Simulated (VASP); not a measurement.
# Ti4C: single point with PBE

Crystal: Ti4C.

```xyz
5
Lattice="-3.5631 3.5631 1.4202 3.5631 -3.5631 1.4202 3.5631 3.5631 -1.4202" Properties=species:S:1:pos:R:3 pbc="T T T"
Ti    3.5631    1.7591    0.0000
Ti    1.8040    0.0000    1.4202
Ti    1.7591    3.5631    0.0000
Ti    0.0000    1.8040    1.4202
C     0.0000    0.0000    0.0000
```

| Quantity | Value |
| --- | --- |
| Program | VASP 6.6.1 |
| Task | single point |
| Functional | PBE |
| Potentials or basis | VASP PAW PBE potentials, release 64 (Ti_sv, C) |
| Cutoff | 520 eV |
| k mesh | 14 × 14 × 14 |
| Occupations | gaussian, width 0.1 eV |
| Spin | no spin polarisation |
| Dipole correction | no |
| Further INCAR settings | ALGO = Normal; EDIFF = 1e-07; NBANDS = 34 |

```yaml
Pressure: -0.1 GPa
Largest_force: 0.019 eV/Å
Band_gap_on_the_k_mesh: zero (bands 26 and 27 overlap by 0.78 eV)
```

Forces in eV/Å, atoms in the order of the input:
```
Ti   0.000 -0.019  0.000
Ti   0.019  0.000  0.000
Ti  -0.019  0.000  0.000
Ti   0.000  0.019  0.000
C    0.000  0.000  0.000
```

Levels at points of the mesh, in eV from the Fermi level:
```tsv
k point	band 23	band 24	band 25	band 26	band 27	band 28	band 29	band 30
(0.00, 0.00, 0.00)	-0.96	-0.84	-0.18	-0.09	0.15	0.15	1.01	1.01
(0.50, 0.00, 0.00)	-1.43	-0.87	-0.18	-0.08	0.49	0.81	0.95	1.51
(0.50, 0.50, 0.00)	-1.17	-0.97	-0.93	-0.50	-0.31	-0.02	1.15	1.66
(0.50, 0.50, 0.50)	-1.09	-1.09	-0.64	-0.64	-0.03	0.72	0.94	1.35
```

Run time: 7 min on 1 thread of Intel(R) Xeon(R) 6975P-C (Granite Rapids) (shared host), peak memory 0.58 GiB.
